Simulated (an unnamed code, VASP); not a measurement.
**GaSb: VASP beside the unnamed code**

```xyz
2
Lattice="0.1200 3.0632 3.0632 3.0632 0.1200 3.0632 3.0632 3.0632 0.1200" Properties=species:S:1:pos:R:3 pbc="T T T"
Ga    0.0177    0.0177    0.0177
Sb    1.5439    1.5439    1.5439
```

Change from the starting cell: epitaxial_111 strain -4.0%.

Alike in both runs: task single point; functional r2SCAN; k mesh 8 × 8 × 8; occupations fermi-dirac, width 0.02 eV; no spin polarisation.

```csv
,VASP,unnamed code
version,VASP 6.6.1,unnamed code
potentials or method,"VASP PAW PBE potentials, release 64 (Ga_d, Sb)","plane waves, PAW"
plane-wave cutoff (eV),520,500
valence electrons in the cell,18,28
```

The unnamed code gave:

| Item | Value |
| --- | --- |
| pressure (GPa) | 3.9 |
| traceless stress, the component that is largest in VASP (GPa) | -1.98 |
| rms of the force components (eV/Å) | 0.006 |

What did VASP give for the same quantities?

Pressure (GPa): 4.1; traceless stress, the component that is largest in VASP (GPa): -1.97; rms of the force components (eV/Å): 0.007.

VASP's potentials were made for PBE, not for r2SCAN. Atom by atom the forces differ by 0.001 eV/Å (rms over components). VASP's potentials hold 18 valence electrons a cell and the unnamed code's 28, so a difference there can come from the potentials and not from the codes.

Spin-orbit coupling is off throughout.

How long it took:

|  | VASP | unnamed code |
| --- | --- | --- |
| wall time | not given | 5.6 s |
| run on | 1 core | 2 threads |
| processor | Intel Xeon 8259CL | AMD EPYC 7R13 (Zen 3) |
| launch command | `mpirun -np 1 vasp_std > vasp.out` | `dft run input.yaml --threads 2 --pin off --max-ram 29491MiB --backend cpu --events-out ev --progress --plain --runs-dir out` |

Each run was timed once on a host shared with other jobs, which can slow it. A time includes anything else that the run computed. The unnamed code was a development build.
